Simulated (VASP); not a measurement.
# Mg3CdS2 (P6/mmm) in VASP: relaxation of cell and atoms with PBE

Aim: the relaxation of cell and atoms of Mg3CdS2 with PBE.

All numbers are computed with VASP 6.6.1; they aren't measurements. Logs are shortened: lines on timing, memory, paths and dates and some standing lists are left out, and cuts for length are marked.

### Step 1. The cell of the first run

It takes space group P6/mmm (No. 191, hexagonal). Conventional cell: a = 5.710 Å, b = 5.710 Å, c = 4.430 Å, α = 90.00°, β = 90.00°, γ = 120.00°. Within 3.7 Å of Mg (site symmetry mmm) lie 4 S at 2.76 Å and 4 Mg at 2.85 Å and 4 Cd at 3.61 Å. Cd (site symmetry 6/mmm) has 6 S at 3.30 Å and 12 Mg at 3.61 Å and 2 Cd at 4.43 Å within 4.5 Å. Within 3.6 Å of S (site symmetry -6m2) lie 6 Mg at 2.76 Å and 3 S at 3.30 Å and 3 Cd at 3.30 Å.

The cell was generated, and may not be a known phase.

### Step 2. Relaxation of cell and atoms, PBE

Contents of INCAR:

```
  PREC = Accurate
  ENCUT = 600
  EDIFF = 1E-7
  ISMEAR = 0
  SIGMA = 0.2
  LREAL = F
  LASPH = T
  NELM = 120
  ALGO = Normal
  ISIF = 3
  LWAVE = F
  LCHARG = F
  GGA = PE
  IBRION = 2
  NSW = 36
  EDIFFG = -0.08
  GGA_COMPAT = F
  NELMIN = 4
```

Contents of KPOINTS:

```
Automatic mesh
0
Gamma
  3 3 4
```

Contents of POSCAR:

```
Mg3CdS2
1.0
    5.7096536100      0.0000000000      0.0000000000
   -2.8548268000      4.9447050700      0.0000000000
    0.0000000000      0.0000000000      4.4297892000
Mg Cd S
3 1 2
Direct
    0.5000000000      0.0000000000      0.5000000000
    0.5000000000      0.5000000000      0.5000000000
    0.0000000000      0.5000000000      0.5000000000
    0.0000000000      0.0000000000      0.0000000000
    0.3333333300      0.6666666700      0.0000000000
    0.6666666700      0.3333333300      0.0000000000
```

Potentials or basis: VASP PAW PBE potentials, release 64 (Mg, Cd, S).

Started as:

```
$ cat potpaw_PBE.64/Mg/POTCAR potpaw_PBE.64/Cd/POTCAR potpaw_PBE.64/S/POTCAR > POTCAR
$ mpirun -np 1 vasp_std > vasp.out
```

OUTCAR:

```text
PREC = Accurate
   ENCUT = 600
   EDIFF = 1E-7
   ISMEAR = 0
   LREAL = F
   LASPH = T
   NELM = 120
   ISIF = 3
   GGA = PE
   IBRION = 2
   NSW = 36
   EDIFFG = -0.08
   NELMIN = 4

 ion  position               nearest neighbor table
   1  0.500  0.000  0.500-   5 2.76   6 2.76   5 2.76   6 2.76   2 2.85   2 2.85   3 2.85   3 2.85
                             4 3.61   4 3.61   4 3.61   4 3.61
   2  0.500  0.500  0.500-   5 2.76   6 2.76   5 2.76   6 2.76   1 2.85   1 2.85   3 2.85   3 2.85
                             4 3.61   4 3.61   4 3.61   4 3.61
   3  0.000  0.500  0.500-   5 2.76   6 2.76   5 2.76   6 2.76   1 2.85   1 2.85   2 2.85   2 2.85
                             4 3.61   4 3.61   4 3.61   4 3.61
   4  0.000  0.000  0.000-   3 3.61   3 3.61   3 3.61   3 3.61   2 3.61   2 3.61   2 3.61   2 3.61
                             1 3.61   1 3.61   1 3.61   1 3.61
   5  0.333  0.667  0.000-   1 2.76   1 2.76   3 2.76   3 2.76   2 2.76   2 2.76
   6  0.667  0.333  0.000-   1 2.76   1 2.76   3 2.76   3 2.76   2 2.76   2 2.76

  LATTYP: Found a hexagonal cell.
 ALAT       =     5.7096536100
 C/A-ratio  =     0.7758420217

  Lattice vectors:

 A1 = (   5.7096536100,   0.0000000000,   0.0000000000)
 A2 = (  -2.8548268000,   4.9447050700,   0.0000000000)
 A3 = (   0.0000000000,   0.0000000000,   4.4297892000)

Analysis of symmetry for initial positions (statically):
=====================================================================
 Subroutine PRICEL returns:
 Original cell was already a primitive cell.

 Routine SETGRP: Setting up the symmetry group for a
 hexagonal supercell.

 Subroutine GETGRP returns: Found 24 space group operations
 (whereof 24 operations were pure point group operations)
 out of a pool of 24 trial point group operations.

The static configuration has the point symmetry D_6h.

Analysis of symmetry for dynamics (positions and initial velocities):
=====================================================================
 Subroutine PRICEL returns:
 Original cell was already a primitive cell.

 Routine SETGRP: Setting up the symmetry group for a
 hexagonal supercell.

 Subroutine GETGRP returns: Found 24 space group operations
 (whereof 24 operations were pure point group operations)
 out of a pool of 24 trial point group operations.

The dynamic configuration has the point symmetry D_6h.

 Subroutine INISYM returns: Found 24 space group operations
 (whereof 24 operations are pure point group operations),
 and found     1 'primitive' translations

----------------------------------------------------------------------------------------

                                     Primitive cell

  volume of cell :     125.0643

  direct lattice vectors                    reciprocal lattice vectors
     5.709653610  0.000000000  0.000000000     0.175141973  0.101118265  0.000000000
    -2.854826800  4.944705070  0.000000000     0.000000000  0.202236531  0.000000000
     0.000000000  0.000000000  4.429789200     0.000000000  0.000000000  0.225744376

  length of vectors
     5.709653610  5.709653605  4.429789200     0.202236531  0.202236531  0.225744376

  position of ions in fractional coordinates (direct lattice)
     0.500000000  0.000000000  0.500000000
     0.500000000  0.500000000  0.500000000
     0.000000000  0.500000000  0.500000000
     0.000000000  0.000000000  0.000000000
     0.333333330  0.666666670  0.000000000
     0.666666670  0.333333330  0.000000000

  ion indices of the primitive-cell ions
   primitive index   ion index
                 1           1
                 2           2
                 3           3
                 4           4
                 5           5
                 6           6

----------------------------------------------------------------------------------------

 KPOINTS: Automatic mesh

Automatic generation of k-mesh.
 Grid dimensions read from file:
 generate k-points for:    3    3    4

 Generating k-lattice:

  Cartesian coordinates                     Fractional coordinates (reciprocal lattice)
     0.058380658  0.033706088  0.000000000     0.333333333  0.000000000  0.000000000
     0.000000000  0.067412177  0.000000000     0.000000000  0.333333333  0.000000000
     0.000000000  0.000000000  0.056436094     0.000000000  0.000000000  0.250000000

  Length of vectors
     0.067412177  0.067412177  0.056436094

  Shift w.r.t. Gamma in fractional coordinates (k-lattice)
     0.000000000  0.000000000  0.000000000

 Subroutine IBZKPT returns following result:
 ===========================================

 Found      9 irreducible k-points:

 Following reciprocal coordinates:
            Coordinates               Weight
  0.000000  0.000000  0.000000      1.000000
  0.333333  0.000000  0.000000      6.000000
  0.333333  0.333333  0.000000      2.000000
  0.000000  0.000000  0.250000      2.000000
  0.333333  0.000000  0.250000     12.000000
  0.333333  0.333333  0.250000      4.000000
  0.000000  0.000000  0.500000      1.000000
  0.333333  0.000000  0.500000      6.000000
  0.333333  0.333333  0.500000      2.000000
   k-points           NKPTS =      9   k-points in BZ     NKDIM =      9   number of bands    NBANDS=     19
   number of dos      NEDOS =    301   number of ions     NIONS =      6
   total plane-waves  NPLWV =  82944
   dimension x,y,z NGX =    48 NGY =   48 NGZ =   36
   dimension x,y,z NGXF=    96 NGYF=   96 NGZF=   72
   ions per type =               3   1   2
   NGX,Y,Z   is equivalent  to a cutoff of  13.98, 13.98, 13.51 a.u.
   NGXF,Y,Z  is equivalent  to a cutoff of  27.95, 27.95, 27.02 a.u.
 SYSTEM =  unknown system
   PREC   = accura    normal or accurate (medium, high low for compatibility)
   ISTART =      0    job   : 0-new  1-cont  2-samecut
   ICHARG =      2    charge: 1-file 2-atom 10-const
   ISPIN  =      1    spin polarized calculation?
   LNONCOLLINEAR =      F non collinear calculations
   LSORBIT =      F    spin-orbit coupling
   LASPH  =      T    aspherical Exc in radial PAW
   ENCUT  =  600.0 eV  44.10 Ry    6.64 a.u.  11.40 11.40  8.85*2*pi/ulx,y,z
   NELM   =    120;   NELMIN=  4; NELMDL= -5     # of ELM steps
   EDIFF  = 0.1E-06   stopping-criterion for ELM
   LREAL  =      F    real-space projection
   EDIFFG = -.8E-01   stopping-criterion for IOM
   NSW    =     36    number of steps for IOM
   IBRION =      2    ionic relax: 0-MD 1-quasi-New 2-CG
   NFREE  =      1    steps in history (QN), initial steepest desc. (CG)
   ISIF   =      3    stress and relaxation
   ISYM   =      2    0-nonsym 1-usesym 2-fastsym
   POTIM  = 0.5000    time-step for ionic-motion
   TEBEG  =    0.0;   TEEND  =   0.0 temperature during run
   PSTRESS=    0.0 pullay stress
   NELECT =      30.0000    total number of electrons
   NUPDOWN=      -1.0000    fix difference up-down
   EMIN   =  10.00;   EMAX   =-10.00  energy-range for DOS
   EFERMI =   0.00;   METHOD = LEGACY
   ISMEAR =     0;   SIGMA  =   0.20  broadening in eV -4-tet -1-fermi 0-gaus
   EFERMI_NEDOS =   21; number of points for ismear=-14 and -15
   IALGO  =     38    algorithm
   IMIX   =      4    mixing-type and parameters
     AMIX     =   0.40;   BMIX     =  1.00
     AMIX_MAG =   1.60;   BMIX_MAG =  1.00
  volume/ion in A,a.u.               =      20.84       140.66
  Fermi-wavevector in a.u.,A,eV,Ry     =   1.017195  1.922220 14.077751  1.034685
  Thomas-Fermi vector in A             =   2.150582
   LORBIT       =      0    0 simple, 1 ext, 2 COOP (PROOUT), +10 PAW based schemes
   GGA     = PE    functional components
   LHFCALC =     F    Hartree Fock is set to
   AEXX    =    0.0000 exact exchange contribution
   IVDW    =     0    specifies the selected vdW correction
   LEPSILON=     F    determine dielectric tensor
   LRPA    =     F    only Hartree local field effects (RPA)
 conjugate gradient relaxation of ions
 non-spin polarized calculation
 Gauss-broadening in eV      SIGMA  =   0.20
  energy-cutoff  :      600.00
  volume of cell :      125.06
 maximum number of plane-waves:      4200
 NGX is ok and might be reduce to    48

--------------------------------------- Ionic step        1  -------------------------------------------

 number of electron      30.0000003 magnetization

 Free energy of the ion-electron system (eV)
  ---------------------------------------------------
  ext. energy  EPLUGINS =         0.00000000
  ---------------------------------------------------
  free energy    TOTEN  =       -14.52644937 eV

  energy without entropy =      -14.46198982  energy(sigma->0) =      -14.49421960

------------------------ aborting loop because EDIFF is reached ----------------------------------------

  FORCE on cell =-STRESS in cart. coord.  units (eV):
  Direction    XX          YY          ZZ          XY          YZ          ZX
  --------------------------------------------------------------------------------------
  -------------------------------------------------------------------------------------
  Total        6.4339658      6.4339658    -10.9873952      0.0000000     -0.0000000      0.0000000
  in kB       82.4244608     82.4244607   -140.7576850      0.0000001     -0.0000000      0.0000000
  external PRESSURE =       8.0304122 kB  Pullay stress =       0.0000000 kB
[... 101 lines left out ...]
  FREE ENERGIE OF THE ION-ELECTRON SYSTEM (eV)
  ---------------------------------------------------
  free  energy   TOTEN  =       -16.6694765012 eV

  energy  without entropy=      -16.6038539468  energy(sigma->0) =      -16.63666522

[... ionic steps 4 to 8 ...]

--------------------------------------- Ionic step        9  -------------------------------------------

 number of electron      29.9999990 magnetization

------------------------ aborting loop because EDIFF is reached ----------------------------------------

  FORCE on cell =-STRESS in cart. coord.  units (eV):
  Direction    XX          YY          ZZ          XY          YZ          ZX
  --------------------------------------------------------------------------------------
  -------------------------------------------------------------------------------------
  Total       -0.1426330     -0.1426330      0.5931921     -0.0000000     -0.0000000      0.0000000
  in kB       -1.7180439     -1.7180439      7.1451183     -0.0000000     -0.0000000      0.0000000
  external PRESSURE =       1.2363435 kB  Pullay stress =       0.0000000 kB
[... 65 lines left out ...]
  energy  without entropy=      -17.0453894758  energy(sigma->0) =      -17.08261447

--------------------------------------- Ionic step       11  -------------------------------------------

 number of electron      29.9999990 magnetization

 Free energy of the ion-electron system (eV)
  ---------------------------------------------------
  ext. energy  EPLUGINS =         0.00000000
  ---------------------------------------------------
  free energy    TOTEN  =       -17.12216988 eV

  energy without entropy =      -17.04869381  energy(sigma->0) =      -17.08543185

 E-fermi :   4.0103     XC(G=0):  -9.0650

 val. band max:        3.9393207476   @ k =   0.3333   0.3333   0.0000
 cond. band min:       4.0181134981   @ k =   0.0000   0.0000   0.5000
 fundamental gap:      0.0787927505
 Fermi energy:         4.0103212167

 k-point     1 :       0.0000    0.0000    0.0000
  band No.  band energies     occupation
      1     -10.8854      2.00000
      2     -10.2809      2.00000
      3      -4.5079      2.00000
      4      -4.4217      2.00000
      5      -4.4217      2.00000
      6      -4.2069      2.00000
[... 11 lines left out ...]
     18       6.9506      0.00000
     19       7.3130      0.00000
[... 207 lines left out ...]
  FREE ENERGIE OF THE ION-ELECTRON SYSTEM (eV)
  ---------------------------------------------------
  free  energy   TOTEN  =       -17.1221698821 eV

  energy  without entropy=      -17.0486938120  energy(sigma->0) =      -17.08543185

 reached required accuracy - stopping structural energy minimisation
```

It took 4.6 min on 1 thread of Intel Xeon (Emerald Rapids), shared host; peak memory 0.3 GiB.

What came out:

```yaml
Free_energy: -17.1222 eV
Relaxed_volume: 22.22 Å³/atom
Relaxed_cell: a = 6.678 Å, b = 6.678 Å, c = 3.452 Å, α = 90.00°, β = 90.00°, γ = 120.00°
Space_group_after_relaxing_to_0.1_Å: P6/mmm (No. 191)
Energy_gained_by_relaxing: 432.6 meV/atom
Ionic_steps: 11
Pressure_after_relaxing: 0.0 GPa
Band_gap_on_the_k_mesh: zero (bands 15 and 16 overlap by 1.14 eV)
```

Step by step:
```
step  energy change (eV)  largest force (eV/Å)  pressure (GPa)  volume (Å³)
   1              0.0000                0.0000            0.80       125.06
   2             -1.4562                0.0000            1.06       126.12
   3             -2.1430                0.0000            2.16       125.72
   4             -2.0847                0.0000            6.19       121.45
   5             -2.4853                0.0000            3.15       124.37
   6             -2.4795                0.0000            3.93       123.47
   7             -2.4953                0.0000            3.66       123.75
   8             -2.5869                0.0000           -0.67       135.65
   9             -2.5934                0.0000            0.12       133.01
  10             -2.5934                0.0000            0.06       133.20
  11             -2.5957                0.0000           -0.02       133.30
```

Final structure:
```xyz
6
Lattice="6.6776 0.0000 0.0000 -3.3388 5.7829 0.0000 0.0000 0.0000 3.4520" Properties=species:S:1:pos:R:3 pbc="T T T"
Mg    3.3388    0.0000    1.7260
Mg    1.6694    2.8915    1.7260
Mg   -1.6694    2.8915    1.7260
Cd    0.0000    0.0000    0.0000
S     0.0000    3.8553    0.0000
S     3.3388    1.9276    0.0000
```

Levels at points of the mesh, in eV from the Fermi level:
| k point | band 13 | band 14 | band 15 | band 16 | band 17 | band 18 |
| --- | --- | --- | --- | --- | --- | --- |
| (0.00, 0.00, 0.00) | -3.39 | -3.12 | 0.08 | 0.08 | 1.11 | 2.94 |
| (0.00, 0.00, 0.50) | -3.89 | -1.41 | -0.51 | 0.01 | 0.01 | 0.92 |

Caveat: the k points lie up to 0.46 Å⁻¹ apart in the final cell, too coarse for converged energies and pressures of a metal; a cell axis changed by over 15 % at a fixed basis, so the end point is rough.

The gap in the log of VASP goes by the Fermi energy; the results here count the filled bands.